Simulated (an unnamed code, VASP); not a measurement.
# Two plane-wave programs on MgNi3Te4

```
Mg Ni Te
1.0
     4.10152    0.00000    0.00000
    -2.05076    3.55202    0.00000
     0.00000    0.00000   11.23476
Mg Ni Te
1 3 4
Direct
  0.00000 0.00000 0.00000
  0.00000 0.00000 0.50000
  0.00000 0.00000 0.26184
  0.00000 0.00000 0.73816
  0.33333 0.66667 0.15632
  0.33333 0.66667 0.61132
  0.66667 0.33333 0.38868
  0.66667 0.33333 0.84369
```

Alike in both runs: task relaxation of cell and atoms; functional PBE; k mesh 12 × 12 × 4; occupations gaussian, width 0.1 eV; no spin polarisation.

|  | VASP | unnamed code |
| --- | --- | --- |
| version | VASP 6.6.1 | unnamed code |
| potentials or method | VASP PAW PBE potentials, release 64 (Mg, Ni, Te) | scalar-relativistic, plane waves, PAW |
| plane-wave cutoff (eV) | 600 | 420 |
| valence electrons in the cell | 56 | 128 |

|  | VASP | unnamed code | unnamed code less VASP |
| --- | --- | --- | --- |
| gap on the k mesh at the Fermi level, each at its own relaxed structure (eV) | none | none | - |
| relaxed volume (Å³/atom) | 20.44 | 20.46 | +0.021 |
| relaxed length of the cell vector where the two differ most in proportion (Å) | 11.228 | 11.235 | +0.0072 |

A gap of «none» marks a metal or a gap that the smearing closes. VASP's potentials hold 56 valence electrons a cell and the unnamed code's 128, so a difference there can come from the potentials and not from the codes.

Neither program's run includes spin-orbit coupling.

Time and hardware:

- unnamed code: 35 s of wall time on 4 threads of an Arm Neoverse V2, started by `dft run input.yaml --threads 4 --pin off --max-ram 8192MiB --backend cpu --events-out ev --progress --plain --runs-dir out`.

Each time is that of a single run on a shared host, so it is rough. The unnamed code's time covers its whole relaxation, of 2 steps. The unnamed code was a development build.
